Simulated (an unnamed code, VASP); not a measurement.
Y2Zr: VASP beside the unnamed code

```
CELL_PARAMETERS angstrom
0.00000 3.71127 3.71127
3.71127 0.00000 3.71127
3.71127 3.71127 0.00000
ATOMIC_POSITIONS crystal
Y 0.25000 0.25000 0.25000
Y 0.75000 0.75000 0.75000
Zr 0.00000 0.00000 0.00000
```

Alike in both runs: task relaxation of cell and atoms; functional PBE; k mesh 12 × 12 × 12; occupations gaussian, width 0.1 eV; no spin polarisation.

|  | VASP | unnamed code |
| --- | --- | --- |
| version | VASP 6.6.1 | unnamed code |
| potentials or method | VASP PAW PBE potentials, release 64 (Y_sv, Zr_sv) | scalar-relativistic, plane waves, PAW |
| plane-wave cutoff (eV) | 600 | 420 |
| valence electrons in the cell | 34 | 34 |

VASP gave:

| Item | Value |
| --- | --- |
| gap on the k mesh at the Fermi level, each at its own relaxed structure (eV) | none |
| relaxed volume (Å³/atom) | 33.97 |
| relaxed length of the cell vector where the two differ most in proportion (Å) | 5.243 |

**Question.** What did the unnamed code give for the same quantities?

**Answer.** gap on the k mesh at the Fermi level, each at its own relaxed structure (eV): none; relaxed volume (Å³/atom): 34.08; relaxed length of the cell vector where the two differ most in proportion (Å): 5.249.

A gap of «none» marks a metal or a gap that the smearing closes.

Cost of the runs:

|  | VASP | unnamed code |
| --- | --- | --- |
| wall time | not given | 21 s |
| run on | 1 core | 1 thread |
| processor | Intel Xeon Platinum 8375C (Ice Lake) | Arm Neoverse V1 |
| launch command | `mpirun -np 1 vasp_std > vasp.out` | `dft run input.yaml --threads 1 --pin off --max-ram 2560MiB --backend cpu --events-out ev --progress --plain --runs-dir out` |

Each run was timed once on a host shared with other jobs, which can slow it. The unnamed code's time covers its whole relaxation, of 2 steps. The unnamed code was a development build. These times show the scale of the cost.
